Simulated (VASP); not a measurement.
AlRu: single point with r2SCAN

Crystal: AlRu.

```xyz
2
Lattice="3.1410 -0.6282 -0.6282 -0.6282 3.1410 -0.6282 -0.6282 -0.6282 3.1410" Properties=species:S:1:pos:R:3 pbc="T T T"
Al    0.0000    0.0000    0.0000
Ru    0.9423    0.9423    0.9423
```

This cell differs from its parent crystal: ratio of the length along [111] to the lengths across it x 0.5, volume and fractional coordinates fixed.

- Program: VASP 6.6.1
- Task: single point
- Functional: r2SCAN
- Potentials or basis: VASP PAW PBE potentials, release 64 (Al, Ru_pv)
- Cutoff: 520 eV
- k mesh: 22 × 22 × 22
- Occupations: gaussian, width 0.15 eV
- Spin: no spin polarisation
- Dipole correction: no
- Further INCAR settings: ALGO = Normal; EDIFF = 1e-06; NBANDS = 16

```
Pressure               : 164.7 GPa
Band gap on the k mesh : zero (an odd number of electrons rules out a gap without spin polarisation)
```

Stress tensor (GPa, compression positive):
```
164.74 194.80 194.80
194.80 164.74 194.80
194.80 194.80 164.74
```

Levels at points of the mesh, in eV from the Fermi level:
```csv
k point,band 5,band 6,band 7,band 8,band 9,band 10,band 11,band 12,band 13,band 14
"(0.00, 0.00, 0.00)",-3.97,-3.97,-3.95,-1.41,-1.41,8.21,8.21,12.55,13.14,14.20
"(0.50, 0.00, 0.00)",-4.13,-3.39,-2.17,-1.18,-0.63,2.02,6.47,9.87,12.73,13.13
"(0.50, 0.00, 0.50)",-4.13,-3.37,-3.29,-3.03,0.54,2.82,5.16,8.90,11.81,13.23
"(0.50, 0.50, 0.50)",-5.98,-2.37,-0.03,-0.03,2.90,3.15,3.15,6.83,8.84,8.84
```

Run time: 20 min on 1 thread of Intel Xeon 8259CL (shared host), peak memory 0.51 GiB.

Caveat: atoms lie so close that the PAW spheres overlap strongly, which falsifies energies and pressures; the cell stands under pressure; the PAW data sets were made with another functional, which shifts forces and pressure a little.
